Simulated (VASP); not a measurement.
# AcSb (P6_3mc) in VASP: notebook

AcSb is run at these levels: PBEsol; tasks: single point, relaxation of shape and atoms at fixed volume.

Program: VASP 6.6.1. These are calculated values, not measurements. Logs are shortened: lines on timing, memory, paths and dates and some standing lists are left out, and cuts for length are marked.

**1. The cell of the first run**

The typed cell holds 4 atoms: a = 5.815 Å, b = 5.815 Å, c = 6.784 Å, α = 90.00°, β = 90.00°, γ = 120.00°.

**2. Single point, PBEsol (49.67 Å³/atom)**

INCAR

```
  PREC = Accurate
  ENCUT = 520
  EDIFF = 1E-7
  ISMEAR = 0
  SIGMA = 0.05
  LREAL = F
  LASPH = T
  NELM = 100
  ALGO = Normal
  ISIF = 2
  LWAVE = F
  LCHARG = T
  GGA = PS
  LELF = T
  LVHAR = T
  NBANDS = 24
```

KPOINTS

```
Automatic mesh
0
Gamma
  4 4 2
```

POSCAR

```
AcSb
1.0
    5.8150411530      0.0000000000      0.0000000000
   -2.9075205765      5.0359733626      0.0000000000
    0.0000000000      0.0000000000      6.7840583571
Ac Sb
2 2
Direct
    0.6666666667      0.3333333333      0.0626386127
    0.3333333333      0.6666666667      0.5626386127
    0.6666666667      0.3333333333      0.5625613873
    0.3333333333      0.6666666667      0.0625613873
```

Potentials or basis: VASP PAW PBE potentials, release 64 (Ac, Sb).

Started as:

```bash
$ cat potpaw_PBE.64/Ac/POTCAR potpaw_PBE.64/Sb/POTCAR > POTCAR
$ mpirun -np 1 vasp_std > vasp.out
```

OUTCAR:

```text
PREC = Accurate
   ENCUT = 520
   EDIFF = 1E-7
   ISMEAR = 0
   LREAL = F
   LASPH = T
   NELM = 100
   ISIF = 2
   GGA = PS

 ion  position               nearest neighbor table
   1  0.667  0.333  0.063-   4 3.36   4 3.36   4 3.36   3 3.39   3 3.39
   2  0.333  0.667  0.563-   3 3.36   3 3.36   3 3.36   4 3.39   4 3.39
   3  0.667  0.333  0.563-   2 3.36   2 3.36   2 3.36   1 3.39   1 3.39
   4  0.333  0.667  0.063-   1 3.36   1 3.36   1 3.36   2 3.39   2 3.39

  LATTYP: Found a hexagonal cell.
 ALAT       =     5.8150411530
 C/A-ratio  =     1.1666397844

  Lattice vectors:

 A1 = (   5.8150411530,   0.0000000000,   0.0000000000)
 A2 = (  -2.9075205765,   5.0359733626,   0.0000000000)
 A3 = (   0.0000000000,   0.0000000000,   6.7840583571)

Analysis of symmetry for initial positions (statically):
=====================================================================
 Subroutine PRICEL returns:
 Original cell was already a primitive cell.

 Routine SETGRP: Setting up the symmetry group for a
 hexagonal supercell.

 Subroutine GETGRP returns: Found 12 space group operations
 (whereof  6 operations were pure point group operations)
 out of a pool of 24 trial point group operations.

The static configuration has the point symmetry C_3v.
 The point group associated with its full space group is C_6v.

Analysis of symmetry for dynamics (positions and initial velocities):
=====================================================================
 Subroutine PRICEL returns:
 Original cell was already a primitive cell.

 Routine SETGRP: Setting up the symmetry group for a
 hexagonal supercell.

 Subroutine GETGRP returns: Found 12 space group operations
 (whereof  6 operations were pure point group operations)
 out of a pool of 24 trial point group operations.

The dynamic configuration has the point symmetry C_3v.
 The point group associated with its full space group is C_6v.

 Subroutine INISYM returns: Found 12 space group operations
 (whereof  6 operations are pure point group operations),
 and found     1 'primitive' translations

----------------------------------------------------------------------------------------

                                     Primitive cell

  volume of cell :     198.6670

  direct lattice vectors                    reciprocal lattice vectors
     5.815041153  0.000000000  0.000000000     0.171967829  0.099285672  0.000000000
    -2.907520577  5.035973363  0.000000000     0.000000000  0.198571344  0.000000000
     0.000000000  0.000000000  6.784058357     0.000000000  0.000000000  0.147404392

  length of vectors
     5.815041153  5.815041153  6.784058357     0.198571344  0.198571344  0.147404392

  position of ions in fractional coordinates (direct lattice)
     0.666666667  0.333333333  0.062638613
     0.333333333  0.666666667  0.562638613
     0.666666667  0.333333333  0.562561387
     0.333333333  0.666666667  0.062561387

  ion indices of the primitive-cell ions
   primitive index   ion index
                 1           1
                 2           2
                 3           3
                 4           4

----------------------------------------------------------------------------------------

 KPOINTS: Automatic mesh

Automatic generation of k-mesh.
 Grid dimensions read from file:
 generate k-points for:    4    4    2

 Generating k-lattice:

  Cartesian coordinates                     Fractional coordinates (reciprocal lattice)
     0.042991957  0.024821418  0.000000000     0.250000000  0.000000000  0.000000000
     0.000000000  0.049642836  0.000000000     0.000000000  0.250000000  0.000000000
     0.000000000  0.000000000  0.073702196     0.000000000  0.000000000  0.500000000

  Length of vectors
     0.049642836  0.049642836  0.073702196

  Shift w.r.t. Gamma in fractional coordinates (k-lattice)
     0.000000000  0.000000000  0.000000000

 Subroutine IBZKPT returns following result:
 ===========================================

 Found      8 irreducible k-points:

 Following reciprocal coordinates:
            Coordinates               Weight
  0.000000  0.000000  0.000000      1.000000
  0.250000  0.000000  0.000000      6.000000
  0.500000  0.000000  0.000000      3.000000
  0.250000  0.250000  0.000000      6.000000
  0.000000  0.000000  0.500000      1.000000
  0.250000  0.000000  0.500000      6.000000
  0.500000  0.000000  0.500000      3.000000
  0.250000  0.250000  0.500000      6.000000
   k-points           NKPTS =      8   k-points in BZ     NKDIM =      8   number of bands    NBANDS=     24
   number of dos      NEDOS =    301   number of ions     NIONS =      4
   total plane-waves  NPLWV = 115200
   dimension x,y,z NGX =    48 NGY =   48 NGZ =   50
   dimension x,y,z NGXF=    96 NGYF=   96 NGZF=  100
   ions per type =               2   2
   NGX,Y,Z   is equivalent  to a cutoff of  13.72, 13.72, 12.25 a.u.
   NGXF,Y,Z  is equivalent  to a cutoff of  27.45, 27.45, 24.51 a.u.
 SYSTEM =  unknown system
   PREC   = accura    normal or accurate (medium, high low for compatibility)
   ISTART =      0    job   : 0-new  1-cont  2-samecut
   ICHARG =      2    charge: 1-file 2-atom 10-const
   ISPIN  =      1    spin polarized calculation?
   LNONCOLLINEAR =      F non collinear calculations
   LSORBIT =      F    spin-orbit coupling
   LASPH  =      T    aspherical Exc in radial PAW
   ENCUT  =  520.0 eV  38.22 Ry    6.18 a.u.  10.81 10.81 12.61*2*pi/ulx,y,z
   NELM   =    100;   NELMIN=  2; NELMDL= -5     # of ELM steps
   EDIFF  = 0.1E-06   stopping-criterion for ELM
   LREAL  =      F    real-space projection
   EDIFFG = 0.1E-05   stopping-criterion for IOM
   NSW    =      0    number of steps for IOM
   IBRION =     -1    ionic relax: 0-MD 1-quasi-New 2-CG
   NFREE  =      0    steps in history (QN), initial steepest desc. (CG)
   ISIF   =      2    stress and relaxation
   ISYM   =      2    0-nonsym 1-usesym 2-fastsym
   POTIM  = 0.5000    time-step for ionic-motion
   TEBEG  =    0.0;   TEEND  =   0.0 temperature during run
   PSTRESS=    0.0 pullay stress
   NELECT =      32.0000    total number of electrons
   NUPDOWN=      -1.0000    fix difference up-down
   EMIN   =  10.00;   EMAX   =-10.00  energy-range for DOS
   EFERMI =   0.00;   METHOD = LEGACY
   ISMEAR =     0;   SIGMA  =   0.05  broadening in eV -4-tet -1-fermi 0-gaus
   EFERMI_NEDOS =   21; number of points for ismear=-14 and -15
   IALGO  =     38    algorithm
   IMIX   =      4    mixing-type and parameters
     AMIX     =   0.40;   BMIX     =  1.00
     AMIX_MAG =   1.60;   BMIX_MAG =  1.00
  volume/ion in A,a.u.               =      49.67       335.17
  Fermi-wavevector in a.u.,A,eV,Ry     =   0.890737  1.683249 10.795034  0.793413
  Thomas-Fermi vector in A             =   2.012467
   LORBIT       =      0    0 simple, 1 ext, 2 COOP (PROOUT), +10 PAW based schemes
   GGA     = PS    functional components
   LHFCALC =     F    Hartree Fock is set to
   AEXX    =    0.0000 exact exchange contribution
   IVDW    =     0    specifies the selected vdW correction
   LEPSILON=     F    determine dielectric tensor
   LRPA    =     F    only Hartree local field effects (RPA)
 non-spin polarized calculation
 Gauss-broadening in eV      SIGMA  =   0.05
  energy-cutoff  :      520.00
  volume of cell :      198.67
 maximum number of plane-waves:      5365
 NGX is ok and might be reduce to    48
   NGX = 21   NGY = 21   NGZ = 25

 number of electron      32.0000000 magnetization

 Free energy of the ion-electron system (eV)
  ---------------------------------------------------
  ext. energy  EPLUGINS =         0.00000000
  ---------------------------------------------------
  free energy    TOTEN  =       -21.48930168 eV

  energy without entropy =      -21.48929214  energy(sigma->0) =      -21.48929691

 E-fermi :   3.7927     XC(G=0):  -8.0668

 val. band max:        3.6777602680   @ k =   0.0000   0.0000   0.0000
 cond. band min:       3.9245037553   @ k =   0.2500   0.2500   0.0000
 fundamental gap:      0.2467434873
 Fermi energy:         3.7926668337

 k-point     1 :       0.0000    0.0000    0.0000
  band No.  band energies     occupation
      1     -31.9972      2.00000
      2     -31.9883      2.00000
      3     -11.7970      2.00000
      4     -11.7321      2.00000
      5     -11.7321      2.00000
      6     -11.6505      2.00000
[... 16 lines left out ...]
     23       6.4319      0.00000
     24       7.9232      0.00000

 k-point     2 :       0.2500    0.0000    0.0000
  band No.  band energies     occupation
      1     -31.9958      2.00000
      2     -31.9892      2.00000
      3     -11.7698      2.00000
      4     -11.7581      2.00000
      5     -11.7446      2.00000
      6     -11.6910      2.00000
[... 16 lines left out ...]
     23       6.7203      0.00000
     24       6.9299      0.00000

 k-point     3 :       0.5000    0.0000    0.0000
  band No.  band energies     occupation
      1     -31.9938      2.00000
      2     -31.9909      2.00000
      3     -11.7831      2.00000
      4     -11.7562      2.00000
      5     -11.7312      2.00000
      6     -11.7264      2.00000
[... 16 lines left out ...]
     23       6.9201      0.00000
     24       7.1228      0.00000

 k-point     4 :       0.2500    0.2500    0.0000
  band No.  band energies     occupation
      1     -31.9938      2.00000
      2     -31.9909      2.00000
      3     -11.7692      2.00000
      4     -11.7663      2.00000
      5     -11.7316      2.00000
      6     -11.7264      2.00000
[... 16 lines left out ...]
     23       6.5712      0.00000
     24       7.0619      0.00000

 k-point     5 :       0.0000    0.0000    0.5000
  band No.  band energies     occupation
      1     -31.9928      2.00000
      2     -31.9928      2.00000
      3     -11.7169      2.00000
      4     -11.7169      2.00000
      5     -11.6909      2.00000
      6     -11.6909      2.00000
[... 16 lines left out ...]
     23       7.7121      0.00000
     24       7.7121      0.00000

 k-point     6 :       0.2500    0.0000    0.5000
  band No.  band energies     occupation
      1     -31.9926      2.00000
      2     -31.9926      2.00000
      3     -11.8047      2.00000
      4     -11.8047      2.00000
      5     -11.6968      2.00000
      6     -11.6968      2.00000
[... 16 lines left out ...]
     23       6.9403      0.00000
     24       6.9403      0.00000

 k-point     7 :       0.5000    0.0000    0.5000
  band No.  band energies     occupation
      1     -31.9924      2.00000
      2     -31.9924      2.00000
      3     -11.8549      2.00000
      4     -11.8549      2.00000
      5     -11.7027      2.00000
      6     -11.7027      2.00000
[... 16 lines left out ...]
     23       6.6455      0.00000
     24       6.6455      0.00000

 k-point     8 :       0.2500    0.2500    0.5000
  band No.  band energies     occupation
      1     -31.9924      2.00000
      2     -31.9924      2.00000
      3     -11.8511      2.00000
      4     -11.8511      2.00000
      5     -11.7098      2.00000
      6     -11.7098      2.00000
[... 16 lines left out ...]
     23       7.0539      0.00000
     24       7.0539      0.00000

------------------------ aborting loop because EDIFF is reached ----------------------------------------

  FORCE on cell =-STRESS in cart. coord.  units (eV):
  Direction    XX          YY          ZZ          XY          YZ          ZX
  --------------------------------------------------------------------------------------
  -------------------------------------------------------------------------------------
  Total       -2.9887346     -2.9887346     -2.2987622     -0.0000000      0.0000000      0.0000000
  in kB      -24.1030574    -24.1030574    -18.5386809     -0.0000000      0.0000000      0.0000000
  external PRESSURE =     -22.2482652 kB  Pullay stress =       0.0000000 kB

 VOLUME and BASIS-vectors are now :
 -----------------------------------------------------------------------------
  energy-cutoff  :      520.00
  volume of cell :      198.67
      direct lattice vectors                 reciprocal lattice vectors
     5.815041153  0.000000000  0.000000000     0.171967829  0.099285672  0.000000000
    -2.907520577  5.035973363  0.000000000     0.000000000  0.198571344  0.000000000
     0.000000000  0.000000000  6.784058357     0.000000000  0.000000000  0.147404392

 POSITION                                       TOTAL-FORCE (eV/Angst)
 -----------------------------------------------------------------------------------
      2.90752      1.67866      0.42494        -0.000000      0.000000     -0.000888
     -0.00000      3.35732      3.81697         0.000000     -0.000000     -0.000888
      2.90752      1.67866      3.81645        -0.000000     -0.000000      0.000888
     -0.00000      3.35732      0.42442        -0.000000      0.000000      0.000888
 -----------------------------------------------------------------------------------
    total drift:                                0.000000     -0.000000     -0.000064

  FREE ENERGIE OF THE ION-ELECTRON SYSTEM (eV)
  ---------------------------------------------------
  free  energy   TOTEN  =       -21.4893016829 eV

  energy  without entropy=      -21.4892921417  energy(sigma->0) =      -21.48929691
```

It took 38 s on 1 thread of Intel Xeon 6975P-C (Granite Rapids), shared host; peak memory 0.34 GiB.

Results:

```yaml
Free_energy: -21.4893 eV
Pressure: -2.2 GPa
Band_gap_on_the_k_mesh: 0.25 eV (least direct gap 0.77 eV)
```

Stress tensor (GPa, compression positive):
```
-2.41  0.00  0.00
 0.00 -2.41  0.00
 0.00  0.00 -1.85
```

Levels at points of the mesh, in eV from the valence-band top:
```tsv
k point	band 12	band 13	band 14	band 15	band 16	band 17	band 18	band 19	band 20	band 21
(0.00, 0.00, 0.00)	-1.52	-1.49	-1.49	-1.19	0.00	0.94	0.94	1.05	2.28	2.52
(0.50, 0.00, 0.00)	-1.65	-1.10	-1.06	-0.97	-0.57	0.54	1.14	1.51	2.20	2.37
(0.00, 0.00, 0.50)	-2.20	-1.68	-1.68	-1.68	-1.68	1.78	1.78	2.56	2.56	2.56
(0.50, 0.00, 0.50)	-2.82	-1.41	-1.41	-1.12	-1.12	1.49	1.49	2.27	2.27	2.88
```

Caveat: the k points lie up to 0.46 Å⁻¹ apart; the PAW data sets were made with another functional, which shifts forces and pressure a little; spin-orbit coupling is left out, which moves the levels of the heavy elements.

**3. Relaxation of shape and atoms at fixed volume, PBEsol (49.67 Å³/atom)**

INCAR

```
ALGO = Normal
EDIFF = 1E-7
EDIFFG = -0.04
ENCUT = 600
GGA = PS
IBRION = 2
ISIF = 4
ISMEAR = 0
LASPH = True
LCHARG = False
LREAL = False
LWAVE = False
NELM = 100
NSW = 60
PREC = Accurate
SIGMA = 0.05
```

KPOINTS

```
k-points
0
Gamma
  4 4 2
```

POSCAR is that of step 2.

Potentials or basis: VASP PAW PBE potentials, release 64 (Ac, Sb).

Started as:

```bash
$ cat potpaw_PBE.64/Ac/POTCAR potpaw_PBE.64/Sb/POTCAR > POTCAR
$ mpirun -np 1 vasp_std > vasp.out
```

Run time: 60 s. Hardware: 1 thread of Intel Xeon 6975P-C (Granite Rapids), shared host; peak memory 0.37 GiB.

Results (log left out):

```
Free energy               : -21.4909 eV
Energy gained by relaxing : 0.4 meV/atom
Ionic steps               : 2
Pressure after relaxing   : -2.3 GPa
Band gap on the k mesh    : 0.26 eV (least direct gap 0.77 eV)
```

The path:
| step | energy change (eV) | largest force (eV/Å) | pressure (GPa) | volume (Å³) |
| --- | --- | --- | --- | --- |
| 1 | 0.0000 | 0.0008 | -2.23 | 198.67 |
| 2 | -0.0017 | 0.0005 | -2.26 | 198.67 |

Final structure:
```
Ac Sb
1.0
     5.79881    0.00000    0.00000
    -2.89941    5.02192    0.00000
     0.00000    0.00000    6.82208
Ac Sb
2 2
Direct
  0.66667 0.33333 0.06263
  0.33333 0.66667 0.56263
  0.66667 0.33333 0.56257
  0.33333 0.66667 0.06257
```

Levels at points of the mesh, in eV from the valence-band top:
| k point | band 14 | band 15 | band 16 | band 17 | band 18 | band 19 |
| --- | --- | --- | --- | --- | --- | --- |
| (0.00, 0.00, 0.00) | -1.48 | -1.21 | 0.00 | 0.97 | 0.97 | 1.08 |
| (0.50, 0.00, 0.00) | -1.07 | -0.98 | -0.55 | 0.56 | 1.16 | 1.54 |
| (0.00, 0.00, 0.50) | -1.66 | -1.66 | -1.66 | 1.81 | 1.81 | 2.55 |
| (0.50, 0.00, 0.50) | -1.39 | -1.09 | -1.09 | 1.50 | 1.50 | 2.27 |

Caveat: the k points lie up to 0.46 Å⁻¹ apart in the final cell; the PAW data sets were made with another functional, which shifts forces and pressure a little; spin-orbit coupling is left out, which moves the levels of the heavy elements. A k mesh can miss the band edges.
